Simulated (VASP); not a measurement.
# TiSeS in VASP: a series of runs

The runs below take TiSeS through single point, with PBE+D3(BJ).

Everything below comes from runs of VASP 6.6.1. Logs are shortened: lines on timing, memory, paths and dates and some standing lists are left out, and cuts for length are marked.

## Step 1: The cell of the first run

The cell holds a slab with vacuum, 3 atoms: a = 3.427 Å, b = 3.427 Å, c = 23.480 Å, α = 90.00°, β = 90.00°, γ = 120.00°.

## Step 2: Single point, PBE+D3(BJ)

INCAR reads:

```
SYSTEM = TiSeS
ALGO = Normal ; DIPOL = 0.5 0.5 0.257
EDIFF = 1E-6 ; ENCUT = 400
GGA = PE ; GGA_COMPAT = .False.
IDIPOL = 3 ; ISIF = 2
ISMEAR = 0 ; IVDW = 12
LASPH = .True. ; LCHARG = .True.
LDIPOL = .True. ; LELF = .True.
LREAL = .False. ; LVACPOTAV = .True.
LVHAR = .True. ; LWAVE = .False.
NBANDS = 19 ; NELM = 120
NELMDL = -8 ; PREC = Accurate
SIGMA = 0.1
```

KPOINTS reads:

```
k-points
0
Gamma
  12 12 1
  0 0 0
```

POSCAR reads:

```
TiSeS
1.0
    3.4270807743      0.0000000000      0.0000000000
   -1.7135403871      2.9679390113      0.0000000000
    0.0000000000      0.0000000000     23.4803668125
Ti S Se
1 1 1
Direct
    0.0000000000      0.0000000000      0.2613196317
    0.3333333333      0.6666666667      0.3189977169
    0.6666666667      0.3333333333      0.1916494762
```

Potentials or basis: VASP PAW PBE potentials, release 64 (Ti_sv, S, Se).

The run is started by

```
cat potpaw_PBE.64/Ti_sv/POTCAR potpaw_PBE.64/S/POTCAR potpaw_PBE.64/Se/POTCAR > POTCAR
mpirun -np 1 vasp_std > vasp.out
```

OUTCAR:

```text
SYSTEM = TiSeS
   EDIFF = 1E-6
   ENCUT = 400
   GGA = PE
   ISIF = 2
   ISMEAR = 0
   IVDW = 12
   LASPH = .True.
   LREAL = .False.
   NELM = 120
   NELMDL = -8
   PREC = Accurate
 IVDW          = 12

 ion  position               nearest neighbor table
   1  0.000  0.000  0.261-   2 2.40   2 2.40   2 2.40   3 2.57   3 2.57   3 2.57
   2  0.333  0.667  0.319-   1 2.40   1 2.40   1 2.40
   3  0.667  0.333  0.192-   1 2.57   1 2.57   1 2.57

  LATTYP: Found a hexagonal cell.
 ALAT       =     3.4270807743
 C/A-ratio  =     6.8514191403

  Lattice vectors:

 A1 = (   3.4270807743,   0.0000000000,   0.0000000000)
 A2 = (  -1.7135403871,   2.9679390113,   0.0000000000)
 A3 = (   0.0000000000,   0.0000000000,  23.4803668125)

Analysis of symmetry for initial positions (statically):
=====================================================================
 Subroutine PRICEL returns:
 Original cell was already a primitive cell.

 Routine SETGRP: Setting up the symmetry group for a
 hexagonal supercell.

 Subroutine GETGRP returns: Found  6 space group operations
 (whereof  6 operations were pure point group operations)
 out of a pool of 24 trial point group operations.

The static configuration has the point symmetry C_3v.

Analysis of symmetry for dynamics (positions and initial velocities):
=====================================================================
 Subroutine PRICEL returns:
 Original cell was already a primitive cell.

 Routine SETGRP: Setting up the symmetry group for a
 hexagonal supercell.

 Subroutine GETGRP returns: Found  6 space group operations
 (whereof  6 operations were pure point group operations)
 out of a pool of 24 trial point group operations.

The dynamic configuration has the point symmetry C_3v.

 Subroutine INISYM returns: Found  6 space group operations
 (whereof  6 operations are pure point group operations),
 and found     1 'primitive' translations

----------------------------------------------------------------------------------------

                                     Primitive cell

  volume of cell :     238.8274

  direct lattice vectors                    reciprocal lattice vectors
     3.427080774  0.000000000  0.000000000     0.291793531  0.168467074  0.000000000
    -1.713540387  2.967939011  0.000000000     0.000000000  0.336934147  0.000000000
     0.000000000  0.000000000 23.480366813     0.000000000  0.000000000  0.042588772

  length of vectors
     3.427080774  3.427080774 23.480366813     0.336934147  0.336934147  0.042588772

  position of ions in fractional coordinates (direct lattice)
     0.000000000  0.000000000  0.261319632
     0.333333333  0.666666667  0.318997717
     0.666666667  0.333333333  0.191649476

  ion indices of the primitive-cell ions
   primitive index   ion index
                 1           1
                 2           2
                 3           3

----------------------------------------------------------------------------------------

 KPOINTS: k-points

Automatic generation of k-mesh.
 Grid dimensions read from file:
 generate k-points for:   12   12    1

 Generating k-lattice:

  Cartesian coordinates                     Fractional coordinates (reciprocal lattice)
     0.024316128  0.014038923  0.000000000     0.083333333  0.000000000  0.000000000
     0.000000000  0.028077846  0.000000000     0.000000000  0.083333333  0.000000000
     0.000000000  0.000000000  0.042588772     0.000000000  0.000000000  1.000000000

  Length of vectors
     0.028077846  0.028077846  0.042588772

  Shift w.r.t. Gamma in fractional coordinates (k-lattice)
     0.000000000  0.000000000  0.000000000

 Subroutine IBZKPT returns following result:
 ===========================================

 Found     19 irreducible k-points:

 Following reciprocal coordinates:
            Coordinates               Weight
  0.000000  0.000000  0.000000      1.000000
  0.083333 -0.000000  0.000000      6.000000
  0.166667  0.000000  0.000000      6.000000
  0.250000 -0.000000  0.000000      6.000000
  0.333333 -0.000000  0.000000      6.000000
  0.416667 -0.000000  0.000000      6.000000
[... 11 lines left out ...]
  0.333333  0.250000  0.000000     12.000000
  0.333333  0.333333  0.000000      2.000000
   k-points           NKPTS =     19   k-points in BZ     NKDIM =     19   number of bands    NBANDS=     19
   number of dos      NEDOS =    301   number of ions     NIONS =      3
   total plane-waves  NPLWV =  92160
   dimension x,y,z NGX =    24 NGY =   24 NGZ =  160
   dimension x,y,z NGXF=    48 NGYF=   48 NGZF=  320
   ions per type =               1   1   1
   NGX,Y,Z   is equivalent  to a cutoff of  11.64, 11.64, 11.33 a.u.
   NGXF,Y,Z  is equivalent  to a cutoff of  23.28, 23.28, 22.66 a.u.
 SYSTEM =  TiSeS
   PREC   = accura    normal or accurate (medium, high low for compatibility)
   ISTART =      0    job   : 0-new  1-cont  2-samecut
   ICHARG =      2    charge: 1-file 2-atom 10-const
   ISPIN  =      1    spin polarized calculation?
   LNONCOLLINEAR =      F non collinear calculations
   LSORBIT =      F    spin-orbit coupling
   LASPH  =      T    aspherical Exc in radial PAW
   ENCUT  =  400.0 eV  29.40 Ry    5.42 a.u.   5.59  5.59 38.29*2*pi/ulx,y,z
   NELM   =    120;   NELMIN=  2; NELMDL= -8     # of ELM steps
   EDIFF  = 0.1E-05   stopping-criterion for ELM
   LREAL  =      F    real-space projection
   EDIFFG = 0.1E-04   stopping-criterion for IOM
   NSW    =      0    number of steps for IOM
   IBRION =     -1    ionic relax: 0-MD 1-quasi-New 2-CG
   NFREE  =      0    steps in history (QN), initial steepest desc. (CG)
   ISIF   =      2    stress and relaxation
   ISYM   =      2    0-nonsym 1-usesym 2-fastsym
   POTIM  = 0.5000    time-step for ionic-motion
   TEBEG  =    0.0;   TEEND  =   0.0 temperature during run
   PSTRESS=    0.0 pullay stress
   NELECT =      24.0000    total number of electrons
   NUPDOWN=      -1.0000    fix difference up-down
   EMIN   =  10.00;   EMAX   =-10.00  energy-range for DOS
   EFERMI =   0.00;   METHOD = LEGACY
   ISMEAR =     0;   SIGMA  =   0.10  broadening in eV -4-tet -1-fermi 0-gaus
   EFERMI_NEDOS =   21; number of points for ismear=-14 and -15
   IALGO  =     38    algorithm
   IMIX   =      4    mixing-type and parameters
     AMIX     =   0.40;   BMIX     =  1.00
     AMIX_MAG =   1.60;   BMIX_MAG =  1.00
  volume/ion in A,a.u.               =      79.61       537.23
  Fermi-wavevector in a.u.,A,eV,Ry     =   0.761115  1.438300  7.881810  0.579297
  Thomas-Fermi vector in A             =   1.860284
   LORBIT       =      0    0 simple, 1 ext, 2 COOP (PROOUT), +10 PAW based schemes
   GGA     = PE    functional components
   LHFCALC =     F    Hartree Fock is set to
   AEXX    =    0.0000 exact exchange contribution
   IVDW    =    12    specifies the selected vdW correction
   LEPSILON=     F    determine dielectric tensor
   LRPA    =     F    only Hartree local field effects (RPA)
 non-spin polarized calculation
 Gauss-broadening in eV      SIGMA  =   0.10
  energy-cutoff  :      400.00
  volume of cell :      238.83
 maximum number of plane-waves:      4397
 NGX is ok and might be reduce to    24
   NGX = 11   NGY = 11   NGZ = 77

 dipolmoment           0.000000      0.000000     -0.004830 electrons x Angstroem

 number of electron      23.9999991 magnetization

 dipolmoment           0.000000      0.000000      0.004390 electrons x Angstroem

 Free energy of the ion-electron system (eV)
  ---------------------------------------------------
  ext. energy  EPLUGINS =         0.00000000
  ---------------------------------------------------
  free energy    TOTEN  =       -19.08528174 eV

  energy without entropy =      -19.08035740  energy(sigma->0) =      -19.08281957

 E-fermi :  -2.7275     XC(G=0):  -3.0074

 val. band max:       -2.7890154429   @ k =   0.0833  -0.0000   0.0000
 cond. band min:      -2.7255144304   @ k =   0.5000  -0.0000   0.0000
 fundamental gap:      0.0635010125
 Fermi energy:        -2.7274841245

 k-point     1 :       0.0000    0.0000    0.0000
  band No.  band energies     occupation
      1     -60.3218      2.00000
      2     -36.5561      2.00000
      3     -36.5289      2.00000
      4     -36.5289      2.00000
      5     -16.4790      2.00000
      6     -15.4281      2.00000
[... 11 lines left out ...]
     18       2.0618      0.00000
     19       2.4144      0.00000

 k-point     2 :       0.0833   -0.0000    0.0000
  band No.  band energies     occupation
      1     -60.3210      2.00000
      2     -36.5545      2.00000
      3     -36.5372      2.00000
      4     -36.5308      2.00000
      5     -16.3983      2.00000
      6     -15.3937      2.00000
[... 11 lines left out ...]
     18       2.2220      0.00000
     19       2.5381      0.00000

 k-point     3 :       0.1667    0.0000    0.0000
  band No.  band energies     occupation
      1     -60.3189      2.00000
      2     -36.5600      2.00000
      3     -36.5495      2.00000
      4     -36.5359      2.00000
      5     -16.1674      2.00000
      6     -15.2973      2.00000
[... 11 lines left out ...]
     18       2.6161      0.00000
     19       2.8855      0.00000

 k-point     4 :       0.2500   -0.0000    0.0000
  band No.  band energies     occupation
      1     -60.3159      2.00000
      2     -36.5905      2.00000
      3     -36.5433      2.00000
      4     -36.5429      2.00000
      5     -15.8223      2.00000
      6     -15.1585      2.00000
[... 11 lines left out ...]
     18       3.1447      0.00000
     19       3.4015      0.00000

 k-point     5 :       0.3333   -0.0000    0.0000
  band No.  band energies     occupation
      1     -60.3131      2.00000
      2     -36.6210      2.00000
      3     -36.5499      2.00000
      4     -36.5370      2.00000
      5     -15.4342      2.00000
      6     -15.0069      2.00000
[... 11 lines left out ...]
     18       3.3949      0.00000
     19       4.0616      0.00000

 k-point     6 :       0.4167   -0.0000    0.0000
  band No.  band energies     occupation
      1     -60.3109      2.00000
      2     -36.6431      2.00000
      3     -36.5550      2.00000
      4     -36.5324      2.00000
      5     -15.1246      2.00000
      6     -14.8723      2.00000
[... 11 lines left out ...]
     18       3.2221      0.00000
     19       3.7657      0.00000

 k-point     7 :       0.5000   -0.0000    0.0000
  band No.  band energies     occupation
      1     -60.3102      2.00000
      2     -36.6512      2.00000
      3     -36.5568      2.00000
      4     -36.5307      2.00000
      5     -15.0158      2.00000
      6     -14.8047      2.00000
[... 11 lines left out ...]
     18       3.2675      0.00000
     19       3.4107      0.00000

 k-point     8 :       0.0833    0.0833    0.0000
  band No.  band energies     occupation
      1     -60.3196      2.00000
      2     -36.5531      2.00000
      3     -36.5503      2.00000
      4     -36.5347      2.00000
      5     -16.2424      2.00000
      6     -15.3283      2.00000
[... 146 lines left out ...]
 k-point    15 :       0.3333    0.1667    0.0000
  band No.  band energies     occupation
      1     -60.3101      2.00000
      2     -36.6353      2.00000
      3     -36.5729      2.00000
      4     -36.5307      2.00000
      5     -15.0153      2.00000
      6     -14.8251      2.00000
[... 11 lines left out ...]
     18       3.9356      0.00000
     19       4.5575      0.00000

 k-point    16 :       0.4167    0.1667    0.0000
  band No.  band energies     occupation
      1     -60.3095      2.00000
      2     -36.6406      2.00000
      3     -36.5762      2.00000
      4     -36.5293      2.00000
      5     -14.9281      2.00000
      6     -14.7573      2.00000
[... 11 lines left out ...]
     18       4.0056      0.00000
     19       4.2289      0.00000

 k-point    17 :       0.2500    0.2500    0.0000
  band No.  band energies     occupation
      1     -60.3102      2.00000
      2     -36.6278      2.00000
      3     -36.5805      2.00000
      4     -36.5307      2.00000
      5     -15.0152      2.00000
      6     -14.8319      2.00000
[... 11 lines left out ...]
     18       4.2813      0.00000
     19       4.5901      0.00000

 k-point    18 :       0.3333    0.2500    0.0000
  band No.  band energies     occupation
      1     -60.3092      2.00000
      2     -36.6288      2.00000
      3     -36.5931      2.00000
      4     -36.5285      2.00000
      5     -14.8804      2.00000
      6     -14.7262      2.00000
[... 11 lines left out ...]
     18       4.3359      0.00000
     19       4.7292      0.00000

 k-point    19 :       0.3333    0.3333    0.0000
  band No.  band energies     occupation
      1     -60.3088      2.00000
      2     -36.6160      2.00000
      3     -36.6109      2.00000
      4     -36.5276      2.00000
      5     -14.8404      2.00000
      6     -14.6786      2.00000
[... 11 lines left out ...]
     18       4.4010      0.00000
     19       5.0015      0.00000

------------------------ aborting loop because EDIFF is reached ----------------------------------------

 Edisp (eV)   -0.87654

 E8    (eV) :    -0.3939

  FORCE on cell =-STRESS in cart. coord.  units (eV):
  Direction    XX          YY          ZZ          XY          YZ          ZX
  --------------------------------------------------------------------------------------
  -------------------------------------------------------------------------------------
  Total      -0.03349    -0.03349    -0.06477    -0.00000     0.00000    -0.00000
  in kB      -0.22468    -0.22468    -0.43452    -0.00000     0.00000    -0.00000
  external pressure =       -0.29 kB  Pullay stress =        0.00 kB

 VOLUME and BASIS-vectors are now :
 -----------------------------------------------------------------------------
  energy-cutoff  :      400.00
  volume of cell :      238.83
      direct lattice vectors                 reciprocal lattice vectors
     3.427080774  0.000000000  0.000000000     0.291793531  0.168467074  0.000000000
    -1.713540387  2.967939011  0.000000000     0.000000000  0.336934147  0.000000000
     0.000000000  0.000000000 23.480366813     0.000000000  0.000000000  0.042588772

 POSITION                                       TOTAL-FORCE (eV/Angst)
 -----------------------------------------------------------------------------------
      0.00000      0.00000      6.13588         0.000000     -0.000000      0.000301
     -0.00000      1.97863      7.49018         0.000000     -0.000000      0.011329
      1.71354      0.98931      4.50000        -0.000000      0.000000     -0.011630
 -----------------------------------------------------------------------------------
    total drift:                               -0.000000      0.000000      0.000172

  FREE ENERGIE OF THE ION-ELECTRON SYSTEM (eV)
  ---------------------------------------------------
  free  energy   TOTEN  =       -19.9618260034 eV

  energy  without entropy=      -19.9569016666  energy(sigma->0) =      -19.95936383

 vacuum level on the upper side and lower side of the slab         2.742         2.665
```

Wall time 2.6 min (1 thread of Intel Xeon 8481C, shared host); peak memory 0.33 GiB.

What came out:

```yaml
Free_energy: -19.9618 eV
Largest_force: 0.012 eV/Å
Band_gap_on_the_k_mesh: zero (bands 12 and 13 overlap by 0.46 eV)
Dispersion_energy_per_atom: -0.292 eV
```

Forces on the atoms (eV/Å):
```
Ti   0.000  0.000  0.000
S    0.000  0.000  0.011
Se   0.000  0.000 -0.012
```

## Step 3: Single point, PBE+D3(BJ)

This run uses another cell than the first one.

INCAR reads:

```
PREC = Accurate ; ENCUT = 400
EDIFF = 1E-6 ; ISMEAR = 0
SIGMA = 0.1 ; LREAL = False
LASPH = True ; NELM = 120
ALGO = Normal ; ISIF = 2
LWAVE = False ; LCHARG = False
LDIPOL = True ; IDIPOL = 3
DIPOL = 0.5 0.5 0.500 ; GGA = PE
IVDW = 12 ; NBANDS = 19
GGA_COMPAT = False ; NELMDL = -8
```

KPOINTS reads:

```
regular mesh
0
Gamma
  15 15 1
```

POSCAR reads:

```
TiSeS
1.0
    3.4270807743      0.0000000000      0.0000000000
   -1.7135403871      2.9679390113      0.0000000000
    0.0000000000      0.0000000000     32.0000000000
Ti S Se
1 1 1
Direct
    0.0000000000      0.0000000000      0.5029331063
    0.3333333333      0.6666666667      0.5452550626
    0.6666666667      0.3333333333      0.4518118311
```

Potentials or basis: VASP PAW PBE potentials, release 64 (Ti_sv, S, Se).

The run is started by

```
cat potpaw_PBE.64/Ti_sv/POTCAR potpaw_PBE.64/S/POTCAR potpaw_PBE.64/Se/POTCAR > POTCAR
mpirun -np 1 vasp_std > vasp.out
```

Wall time 3.9 min (1 thread of Intel Xeon 8481C, shared host); peak memory 0.42 GiB.

The run converged. Its results:

- Free energy: -19.9606 eV
- Largest force: 0.023 eV/Å
- Band gap on the k mesh: zero (bands 12 and 13 overlap by 0.45 eV)
- Dispersion energy per atom: -0.292 eV

Forces in eV/Å, atoms in the order of the input:
```
Ti   0.000  0.000  0.003
S    0.000  0.000  0.020
Se   0.000  0.000 -0.023
```

Levels at points of the mesh, in eV from the Fermi level:
```tsv
k point	band 10	band 11	band 12	band 13	band 14	band 15
(0.00, 0.00, 0.00)	-1.66	0.44	0.44	0.47	0.47	0.97
```

The gap in the log of VASP goes by the Fermi energy; the results here count the filled bands.